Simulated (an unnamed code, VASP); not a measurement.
Two plane-wave programs on Al3Cu2

Contents of INCAR:

```
SYSTEM = Al3Cu2
ALGO = Fast
EDIFF = 1E-6
ENCUT = 520
GGA = CA
ISIF = 2
ISMEAR = 0
LASPH = .TRUE.
LCHARG = .TRUE.
LELF = .TRUE.
LREAL = .FALSE.
LVHAR = .TRUE.
LWAVE = .FALSE.
NBANDS = 24
NELM = 60
PREC = Accurate
SIGMA = 0.15
```

File KPOINTS:

```
k-points
0
G
  12 12 8
  0 0 0
```

File POSCAR:

```
Al3Cu2
1.0
    3.9137657003      0.0000000000      0.0000000000
   -1.9568828501      3.3894205209      0.0000000000
    0.0000000000      0.0000000000      5.2767563181
Al Cu
3 2
Direct
    0.0000000000      0.0000000000      0.0000000000
    0.3333333333      0.6666666667      0.3508928116
    0.6666666667      0.3333333333      0.6491071884
    0.3333333333      0.6666666667      0.8415870660
    0.6666666667      0.3333333333      0.1584129340
```

Input for the unnamed code:

```yaml
crystal:
  lattice:
    - [3.9137657003, 0.0, 0.0]
    - [-1.9568828501, 3.3894205209, 0.0]
    - [0.0, 0.0, 5.2767563181]
  atoms:
    - { symbol: Al, position: [0.0, 0.0, 0.0] }
    - { symbol: Al, position: [0.3333333333, 0.6666666667, 0.3508928116] }
    - { symbol: Al, position: [0.6666666667, 0.3333333333, 0.6491071884] }
    - { symbol: Cu, position: [0.3333333333, 0.6666666667, 0.841587066] }
    - { symbol: Cu, position: [0.6666666667, 0.3333333333, 0.158412934] }
basis:
  ecutwfc: 520.0
kpoints:
  mp_grid: { grid: [12, 12, 8] }
hamiltonian:
  xc: lda
  pseudopotentials: { kind: paw, paw: { folder: soft_1 } }
scf:
  occupations: { method: gaussian, width: 0.15 }
output:
  forces: true
  stress: true
  eigenvalues: true
```

Change from the starting cell: mode 4 frozen in at +0.000 Å, strain +e along z and -e/2 along x and y +0.0700.

Alike in both runs: task single point; functional LDA; k mesh 12 × 12 × 8; occupations gaussian, width 0.15 eV; no spin polarisation.

|  | VASP | unnamed code |
| --- | --- | --- |
| version | VASP 6.6.1 | unnamed code |
| potentials or method | VASP PAW LDA potentials, release 64 (Al, Cu) | scalar-relativistic, plane waves, PAW |
| plane-wave cutoff (eV) | 520 | 520 |
| valence electrons in the cell | 31 | 47 |

The unnamed code gave:

* gap on the k mesh at the Fermi level (eV): none
* pressure (GPa): 2.1
* traceless stress, the component that is largest in VASP (GPa): -10.71
* rms of the force components (eV/Å): 0.099

What did VASP give for the same quantities?

gap on the k mesh at the Fermi level (eV): none; pressure (GPa): 2.8; traceless stress, the component that is largest in VASP (GPa): -10.71; rms of the force components (eV/Å): 0.098.

The unnamed code warns that its potentials were made for another functional, while VASP's fit it. LDA's correlation is that of Perdew and Zunger in VASP and of Perdew and Wang (1992) in the unnamed code. Atom by atom the forces differ by 0.004 eV/Å (rms over components). A gap of «none» marks a metal or a gap that the smearing closes. VASP's potentials hold 31 valence electrons a cell and the unnamed code's 47, so a difference there can come from the potentials and not from the codes.

Time and hardware:

|  | unnamed code | VASP |
| --- | --- | --- |
| wall time | 5.4 s | not given |
| run on | 4 threads | 1 core |
| processor | AMD EPYC 7R43 (Zen 3) | Intel Xeon 6975P-C (Granite Rapids) |
| launch command | `dft run input.yaml --threads 4 --pin off --max-ram 8192MiB --backend cpu --events-out ev --progress --plain --runs-dir out` | `mpirun -np 1 vasp_std > vasp.out` |

Each time is that of a single run on a shared host, so it is rough. A time includes anything else that the run computed. The unnamed code was a development build. These times show the scale of the cost.
